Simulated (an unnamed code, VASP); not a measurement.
# One calculation of Pd, two programs

File INCAR:

```
SYSTEM = Pd
PREC     = Accurate       ! precision mode
ENCUT    = 470            ! plane-wave cutoff, eV
EDIFF    = 1E-8           ! SCF threshold, eV
ISMEAR   = -1             ! smearing method
SIGMA    = 0.05           ! smearing width, eV
LREAL    = .FALSE.        ! projectors in reciprocal space
LASPH    = .TRUE.         ! aspherical terms in the spheres
NELM     = 120            ! most SCF steps
ALGO     = Normal         ! electronic algorithm
ISIF     = 2              ! what is computed and relaxed
LWAVE    = .FALSE.        ! write WAVECAR
LCHARG   = .FALSE.        ! write CHGCAR
GGA      = PS             ! functional
LEFG     = .TRUE.       
NBANDS   = 25             ! bands
GGA_COMPAT= .FALSE.
```

KPOINTS

```
Automatic mesh
0
G
  12 12 7
  0 0 0
```

POSCAR

```
Pd
1.0
    2.7983685316      0.0000000000      0.0000000000
   -1.3991842658      2.4234582375      0.0000000000
    0.0000000000      0.0000000000      4.5333570212
Pd
2
Direct
    0.3666666667      0.6833333333      0.2750000000
    0.6333333333      0.3166666667      0.7250000000
```

Input for the unnamed code:

```yaml
crystal:
  lattice:
    - [2.7983685316, 0.0, 0.0]
    - [-1.3991842658, 2.4234582375, 0.0]
    - [0.0, 0.0, 4.5333570212]
  atoms:
    - { symbol: Pd, position: [0.3666666667, 0.6833333333, 0.275] }
    - { symbol: Pd, position: [0.6333333333, 0.3166666667, 0.725] }
kpoints:
  mp_grid: { grid: [12, 12, 7] }
scf:
  occupations: { method: fermi_dirac, width: 0.05 }
hamiltonian:
  xc: pbesol
  pseudopotentials: { kind: paw }
output:
  forces: true
  stress: true
  eigenvalues: true
  efg: { contact_densities: true }
  populations: true
```

Change from the starting cell: shortest bond scaled by 1.1, PAW files.

Alike in both runs: task electric field gradients; functional PBEsol; k mesh 12 × 12 × 7; occupations fermi-dirac, width 0.05 eV; no spin polarisation.

|  | VASP | unnamed code |
| --- | --- | --- |
| version | VASP 6.6.1 | unnamed code |
| potentials or method | VASP PAW PBE potentials, release 64 (Pd_sv_GW) | PAW with the unnamed code's default frozen-core files, scalar-relativistic |
| plane-wave cutoff (eV) | 470 | 420 |
| valence electrons in the cell | 36 | 36 |

```csv
,VASP,unnamed code,unnamed code less VASP
rms of the force components (eV/Å),1.162,1.158,-0.0045
size of Vzz on the site where it differs most (V/Å²),14.5,16.8,+2.37
```

VASP's potentials were made for PBE, not for PBEsol. Atom by atom the forces differ by 0.005 eV/Å (rms over components). With one functional, cell and mesh, what is left measures potentials, basis and numerics.

How long it took:

- unnamed code: 5 s of wall time on 1 thread of an Intel Xeon 6975P-C (Granite Rapids), started by `dft run input.yaml --threads 1 --pin off --max-ram 2048MiB --backend cpu --events-out ev --progress --plain --runs-dir out`.

Each run was timed once on a host shared with other jobs, which can slow it. A time includes anything else that the run computed. The unnamed code was a development build.
